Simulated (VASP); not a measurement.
Input of a VASP 6.6.1 run:

Contents of INCAR:

```
SYSTEM = Se
PREC     = Accurate       ! precision mode
ENCUT    = 520            ! plane-wave cutoff, eV
EDIFF    = 1E-8           ! SCF threshold, eV
ISMEAR   = -1             ! smearing method
SIGMA    = 0.01           ! smearing width, eV
LREAL    = .FALSE.        ! projectors in reciprocal space
LASPH    = .TRUE.         ! aspherical terms in the spheres
NELM     = 80             ! most SCF steps
ALGO     = Normal         ! electronic algorithm
ISIF     = 2              ! what is computed and relaxed
LWAVE    = .FALSE.        ! write WAVECAR
LCHARG   = .FALSE.        ! write CHGCAR
GGA      = PE             ! functional
LEFG     = .TRUE.       
NBANDS   = 27             ! bands
```

File KPOINTS:

```
regular mesh
0
G
  6 6 6
  0 0 0
```

Contents of POSCAR:

```
Se
1.0
    5.6998737542      3.2908236463      1.4812347869
   -5.6998737542      3.2908236463      1.4812347869
    0.0000000000     -6.5816472927      1.4812347869
Se
6
Direct
    0.2806600000      0.1625100000      0.9181800000
    0.9181800000      0.2806600000      0.1625100000
    0.1625100000      0.9181800000      0.2806600000
    0.7193400000      0.8374900000      0.0818200000
    0.0818200000      0.7193400000      0.8374900000
    0.8374900000      0.0818200000      0.7193400000
```

Potentials or basis: VASP PAW PBE potentials, release 64 (Se).

Run with:

```console
$ cat potpaw_PBE.64/Se/POTCAR > POTCAR
$ mpirun -np 1 vasp_std > vasp.out
```

(1) Predict the pressure.

(2) Estimate the largest force.

(3) What does it give for the band gap on the k mesh?

## Answers

(1) 2.2 GPa.

(2) 0.392 eV/Å.

(3) 1.18 eV (least direct gap 1.42 eV).

Caveat: this functional lacks dispersion, which holds the molecules together, so the pressure and a relaxed volume are unreliable; without QUAD_EFG the Cq values of the log hold for a quadrupole moment of 1 mb, not for the nuclei.

The VASP run behind this (6 atoms in its input) took 2.9 min of wall time on one MPI rank of Intel Xeon 6975P-C (Granite Rapids). The host was shared with other jobs, which can slow a run.
